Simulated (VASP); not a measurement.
MnO2: single point with LDA

Crystal: MnO2.

```
Mn O
1.0
     2.85658    0.00000    0.00000
    -1.42829    2.47387    0.00000
     0.00000    0.00000    4.60137
Mn O
1 2
Direct
  0.00000 0.00000 0.50000
  0.66667 0.33333 0.29371
  0.33333 0.66667 0.70629
```

```
Program                : VASP 6.6.1
Task                   : single point
Functional             : LDA
Potentials or basis    : VASP PAW LDA potentials, release 64 (Mn_pv, O)
Cutoff                 : 520 eV
k mesh                 : 11 × 11 × 6
Occupations            : fermi-dirac, width 0.03 eV
Spin                   : collinear spin, ferromagnetic start
Starting moments       : [4.0, 0.0, 0.0] μB
Dipole correction      : no
Further INCAR settings : ALGO = Normal; EDIFF = 1e-07; NBANDS = 24
```

```yaml
Pressure: -7.8 GPa
Largest_force: 0.455 eV/Å
Band_gap_on_the_k_mesh: 0.31 eV (least direct gap 0.35 eV)
Net_moment: 3.00 μB per cell
Site_moments: Mn +2.78; O +0.06 μB
Valence_electrons_inside_the_program's_atomic_spheres: Mn 11.78; O 4.96
```

Forces in eV/Å, atoms in the order of the input:
```
Mn   0.000  0.000  0.000
O    0.000  0.000  0.455
O    0.000  0.000 -0.455
```

Stress tensor (GPa, compression positive):
```
-8.91  0.00  0.00
 0.00 -8.91  0.00
 0.00  0.00 -5.65
```

Levels at points of the mesh, in eV from the valence-band top:
Spin up:
```tsv
k point	band 12	band 13	band 14	band 15	band 16	band 17
(0.00, 0.00, 0.00)	-1.66	-1.41	-0.36	2.64	2.64	6.76
(0.00, 0.00, 0.50)	-1.71	-1.71	-0.04	2.69	2.69	8.77
```
Spin down:
```csv
k point,band 7,band 8,band 9,band 10,band 11,band 12,band 13,band 14,band 15,band 16
"(0.00, 0.00, 0.00)",-5.26,-5.26,-1.52,-1.52,-1.20,0.32,0.32,1.97,4.00,4.00
"(0.00, 0.00, 0.50)",-5.25,-4.83,-2.60,-1.56,-1.56,0.31,0.31,2.12,4.06,4.06
```

It took 90 s on 1 thread of AMD EPYC 9R45 96-Core Processor (Zen 5), on a shared host, peak memory 0.18 GiB.

Caveat: the cell stands under tension; a cell with one magnetic atom can't hold antiferromagnetic order, which such compounds often take. A k mesh can miss the band edges.
